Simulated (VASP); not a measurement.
# Sr (I4/mmm) in VASP: a series of runs, part 2 of 2

VASP 6.6.1.

## 3. Single point, PBE (strain -0.040 along x and y, +0.080 along z)

Contents of INCAR:

```
PREC = Accurate ; ENCUT = 520
EDIFF = 1E-6 ; ISMEAR = 0
SIGMA = 0.15 ; LREAL = False
LASPH = True ; NELM = 80
ALGO = Fast ; ISIF = 2
LWAVE = False ; LCHARG = False
GGA = PE ; NBANDS = 11
```

Contents of KPOINTS:

```
Automatic mesh
0
Gamma
  14 14 14
```

Contents of POSCAR:

```
Sr
1.0
    0.0000000000      2.9206560000      3.2857380000
    2.9206560000      0.0000000000      3.2857380000
    2.9206560000      2.9206560000      0.0000000000
Sr
1
Direct
    0.0000000000      0.0000000000      0.0000000000
```

Potentials or basis: VASP PAW PBE potentials, release 64 (Sr_sv).

Started as:

```bash
cat potpaw_PBE.64/Sr_sv/POTCAR > POTCAR
mpirun -np 1 vasp_std > vasp.out
```

It took 5.7 min on 1 thread of Intel Xeon 8259CL, shared host; peak memory 0.28 GiB.

Results (log left out):

```
Free energy            : -1.6326 eV
Pressure               : -0.3 GPa
Band gap on the k mesh : zero (bands 5 and 6 overlap by 0.12 eV)
```

Stress tensor (GPa, compression positive):
```
 0.08  0.00  0.00
 0.00  0.08  0.00
 0.00  0.00 -0.94
```

Levels at points of the mesh, in eV from the Fermi level:
```csv
k point,band 3,band 4,band 5,band 6,band 7,band 8
"(0.00, 0.00, 0.00)",-18.55,-18.55,-3.61,1.94,2.58,2.58
"(0.50, 0.00, 0.00)",-18.60,-18.56,-1.09,0.06,1.80,2.56
"(0.50, 0.50, 0.00)",-18.60,-18.60,-0.86,0.42,0.53,4.87
"(0.50, 0.00, 0.50)",-18.66,-18.61,-0.52,0.33,1.37,4.45
```

Caveat: the cell differs from its parent crystal (strain -0.040 along x and y, +0.080 along z).

## 4. Single point, PBE (strain +0.040 along x and y, -0.080 along z)

Contents of INCAR:

```
SYSTEM = Sr
PREC = Accurate
ENCUT = 520
EDIFF = 1E-6
ISMEAR = 0
SIGMA = 0.15
LREAL = .False.
LASPH = .True.
NELM = 80
ALGO = Fast
ISIF = 2
LWAVE = .False.
LCHARG = .False.
GGA = PE
NBANDS = 11
```

Contents of KPOINTS:

```
Automatic mesh
0
Gamma
  14 14 14
  0 0 0
```

Contents of POSCAR:

```
Sr
1.0
    0.0000000000      3.1640440000      2.7989620000
    3.1640440000      0.0000000000      2.7989620000
    3.1640440000      3.1640440000      0.0000000000
Sr
1
Direct
    0.0000000000      0.0000000000      0.0000000000
```

Potentials or basis: VASP PAW PBE potentials, release 64 (Sr_sv).

Started as:

```bash
cat potpaw_PBE.64/Sr_sv/POTCAR > POTCAR
mpirun -np 1 vasp_std > vasp.out
```

OUTCAR:

```text
SYSTEM = Sr
   PREC = Accurate
   ENCUT = 520
   EDIFF = 1E-6
   ISMEAR = 0
   LREAL = .False.
   LASPH = .True.
   NELM = 80
   ISIF = 2
   GGA = PE

 ion  position               nearest neighbor table
   1  0.000  0.000  0.000-

  LATTYP: Found a body centered tetragonal cell.
 ALAT       =     4.4746339367
 C/A-ratio  =     1.2510350744

  Lattice vectors:

 A1 = (   0.0000000000,  -3.1640440000,  -2.7989620000)
 A2 = (   0.0000000000,   3.1640440000,  -2.7989620000)
 A3 = (   3.1640440000,   0.0000000000,   2.7989620000)

[... 508 lines left out ...]
      5      -0.8562      2.00000
      6       2.7042      0.00000
      7       3.8496      0.00000
      8       4.0530      0.00000
      9       4.7750      0.00000
     10       5.4675      0.00000
     11       8.6141      0.00000

 [... further k-points ...]
[... 5 lines left out ...]
  --------------------------------------------------------------------------------------
  -------------------------------------------------------------------------------------
  Total       -0.1165225     -0.1165225     -0.0340475      0.0000000     -0.0000000      0.0000000
  in kB       -3.3312597     -3.3312597     -0.9733840      0.0000000     -0.0000000      0.0000000
  external PRESSURE =      -2.5453011 kB  Pullay stress =       0.0000000 kB

 VOLUME and BASIS-vectors are now :
 -----------------------------------------------------------------------------
  energy-cutoff  :      520.00
  volume of cell :       56.04
      direct lattice vectors                 reciprocal lattice vectors
     0.000000000  3.164044000  2.798962000    -0.158025615  0.158025615  0.178637652
     3.164044000  0.000000000  2.798962000     0.158025615 -0.158025615  0.178637652
     3.164044000  3.164044000  0.000000000     0.158025615  0.158025615 -0.178637652

 POSITION                                       TOTAL-FORCE (eV/Angst)
 -----------------------------------------------------------------------------------
      0.00000      0.00000      0.00000        -0.000000      0.000000      0.000000
 -----------------------------------------------------------------------------------
    total drift:                               -0.000000     -0.000000      0.000000

  FREE ENERGIE OF THE ION-ELECTRON SYSTEM (eV)
  ---------------------------------------------------
  free  energy   TOTEN  =        -1.6396242584 eV

  energy  without entropy=       -1.6247683223  energy(sigma->0) =       -1.63219629
```

OSZICAR:

```text
N       E                     dE             d eps       ncg     rms          rms(c)
DAV:   1     0.359009692932E+02    0.35901E+02   -0.47188E+03  5368   0.778E+02
DAV:   2     0.871247784661E-01   -0.35814E+02   -0.35242E+02  6279   0.151E+02
DAV:   3    -0.156307772240E+01   -0.16502E+01   -0.16310E+01  8047   0.240E+01
DAV:   4    -0.163536856619E+01   -0.72291E-01   -0.72136E-01  6983   0.458E+00
DAV:   5    -0.163679740014E+01   -0.14288E-02   -0.14286E-02  7680   0.511E-01    0.111E+01
RMM:   6    -0.163839333238E+01   -0.15959E-02   -0.63711E-03  5653   0.930E-01    0.629E+00
RMM:   7    -0.163944636026E+01   -0.10530E-02   -0.12611E-02  6018   0.136E+00    0.280E-01
RMM:   8    -0.163952855466E+01   -0.82194E-04   -0.22917E-03  7250   0.354E-01    0.626E-02
RMM:   9    -0.163960081822E+01   -0.72264E-04   -0.49393E-04  8635   0.102E-01    0.445E-02
RMM:  10    -0.163962368161E+01   -0.22863E-04   -0.79090E-05  8117   0.498E-02    0.467E-02
RMM:  11    -0.163962367761E+01    0.40056E-08   -0.35624E-05  8358   0.312E-02    0.485E-03
RMM:  12    -0.163962425839E+01   -0.58078E-06   -0.47772E-06  7122   0.100E-02
   1 F= -.16396243E+01 E0= -.16321963E+01  d E =-.148559E-01
```

stdout:

```text
POSCAR found type information on POSCAR Sr
 POSCAR found :  1 types and       1 ions
 scaLAPACK will be used
 LDA part: xc-table for (Slater+PW92), standard interpolation
 POSCAR, INCAR and KPOINTS ok, starting setup
 FFT: planning ... GRIDC
 FFT: planning ... GRID_SOFT
 FFT: planning ... GRID
 WAVECAR not read
 entering main loop
```

Run time: 5.9 min. Hardware: 1 thread of Intel Xeon 8259CL, shared host; peak memory 0.27 GiB.

What came out:

* Free energy: -1.6396 eV
* Pressure: -0.3 GPa
* Band gap on the k mesh: zero (bands 5 and 6 overlap by 0.14 eV)

Caveat: the cell differs from its parent crystal (strain +0.040 along x and y, -0.080 along z).

## 5. Single point, PBE (strain +0.080 along x and y, -0.080 along z)

Contents of INCAR:

```
PREC     = Accurate       # precision mode
ENCUT    = 520            # plane-wave cutoff, eV
EDIFF    = 1E-7           # SCF threshold, eV
ISMEAR   = 0              # smearing method
SIGMA    = 0.15           # smearing width, eV
LREAL    = False          # projectors in reciprocal space
LASPH    = True           # aspherical terms in the spheres
NELM     = 60             # most SCF steps
ALGO     = Fast           # electronic algorithm
ISIF     = 2              # what is computed and relaxed
LWAVE    = False          # write WAVECAR
LCHARG   = True           # write CHGCAR
GGA      = PE             # functional
LELF     = True           # ELF
LVHAR    = True         
NBANDS   = 11             # bands
```

Contents of KPOINTS:

```
regular mesh
0
Gamma
  14 14 14
```

Contents of POSCAR:

```
Sr
1.0
    0.0000000000      3.2857380000      2.7989620000
    3.2857380000      0.0000000000      2.7989620000
    3.2857380000      3.2857380000      0.0000000000
Sr
1
Direct
    0.0000000000      0.0000000000      0.0000000000
```

Started as:

```bash
cat potpaw_PBE.64/Sr_sv/POTCAR > POTCAR
mpirun -np 1 vasp_std > vasp.out
```

Run time: 8.1 min. Hardware: 1 thread of Intel Xeon 8259CL, shared host; peak memory 0.27 GiB.

The run converged. Its results:

- Free energy: -1.6202 eV
- Pressure: -1.0 GPa
- Band gap on the k mesh: zero (bands 5 and 6 overlap by 0.17 eV)

Stress tensor (GPa, compression positive):
```
-1.06  0.00  0.00
 0.00 -1.06  0.00
 0.00  0.00 -0.83
```

Levels at points of the mesh, in eV from the Fermi level:
| k point | band 3 | band 4 | band 5 | band 6 | band 7 | band 8 |
| --- | --- | --- | --- | --- | --- | --- |
| (0.00, 0.00, 0.00) | -18.71 | -18.70 | -3.49 | 2.10 | 2.10 | 2.79 |
| (0.50, 0.00, 0.00) | -18.75 | -18.71 | -1.04 | 0.00 | 1.64 | 2.64 |
| (0.50, 0.50, 0.00) | -18.79 | -18.79 | -0.26 | 0.20 | 1.84 | 4.10 |
| (0.50, 0.00, 0.50) | -18.76 | -18.73 | -0.71 | 0.49 | 0.65 | 4.02 |

Caveat: the cell differs from its parent crystal (strain +0.080 along x and y, -0.080 along z).

## 6. The runs side by side

| cell | further INCAR settings | gap on the mesh (eV) | pressure (GPa) |
| --- | --- | --- | --- |
| a = 4.217, b = 4.217, c = 4.303 Å, angles 59.3, 59.3, 61.3°, 1 atom | ALGO = Fast; EDIFF = 1e-06; NBANDS = 11 | none | 0.2 |
| a = 4.396, b = 4.396, c = 4.130 Å, angles 62.0, 62.0, 56.0°, 1 atom | ALGO = Fast; EDIFF = 1e-06; NBANDS = 11 | none | -0.3 |
| a = 4.224, b = 4.224, c = 4.475 Å, angles 58.0, 58.0, 64.0°, 1 atom | ALGO = Fast; EDIFF = 1e-06; NBANDS = 11 | none | -0.3 |
| a = 4.316, b = 4.316, c = 4.647 Å, angles 57.4, 57.4, 65.1°, 1 atom | ALGO = Fast; EDIFF = 1e-07; NBANDS = 11 | none | -1.0 |

Alike in all rows: task single point; level PBE; potentials or basis VASP PAW PBE potentials, release 64 (Sr_sv); no spin polarisation; k mesh 14 × 14 × 14; cutoff (eV) 520; smearing gaussian 0.15 eV.

Total energies depend on the potentials used, so only differences within one code and one set of settings carry meaning.
